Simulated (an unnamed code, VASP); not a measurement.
Two plane-wave programs on AlCo

```
Co Al
1.0
     2.82000    0.00000    0.00000
     0.00000    2.82000    0.00000
     0.00000    0.00000    2.82000
Co Al
1 1
Direct
  0.00000 0.00000 0.00000
  0.50000 0.50000 0.50000
```

Alike in both runs: task single point; functional LDA; k mesh 6 × 6 × 6; occupations gaussian, width 0.1 eV; no spin polarisation.

```csv
,VASP,unnamed code
version,VASP 6.6.1,unnamed code
potentials or method,"VASP PAW LDA potentials, release 64 (Co, Al), cutoff 600 eV","scalar-relativistic, plane waves, PAW"
valence electrons in the cell,12,20
```

The unnamed code gave:

| Property | Result |
| --- | --- |
| gap on the k mesh at the Fermi level (eV) | none |
| pressure (GPa) | -5.3 |

Q: Estimate VASP's values.

A: gap on the k mesh at the Fermi level (eV): none; pressure (GPa): -5.0.

LDA's correlation is that of Perdew and Zunger in VASP and of Perdew and Wang (1992) in the unnamed code. A gap of «none» marks a metal or a gap that the smearing closes. VASP's potentials hold 12 valence electrons a cell and the unnamed code's 20, so a difference there can come from the potentials and not from the codes.

The k mesh is coarse, so the values compare programs but aren't converged.

Time and hardware:

|  | VASP | unnamed code |
| --- | --- | --- |
| wall time | not given | 0.25 s |
| run on | 1 core | 4 threads |
| processor | Intel Xeon 8259CL | Intel Xeon 6975P-C (Granite Rapids) |
| launch command | `mpirun -np 1 vasp_std > vasp.out` | `dft run input.yaml --threads 4 --pin off --max-ram 10240MiB --backend cpu --events-out ev --progress --plain --runs-dir out` |

Each time is that of a single run on a shared host, so it is rough. A run may also have computed things that aren't shown. The unnamed code was a development build. These times show the scale of the cost.
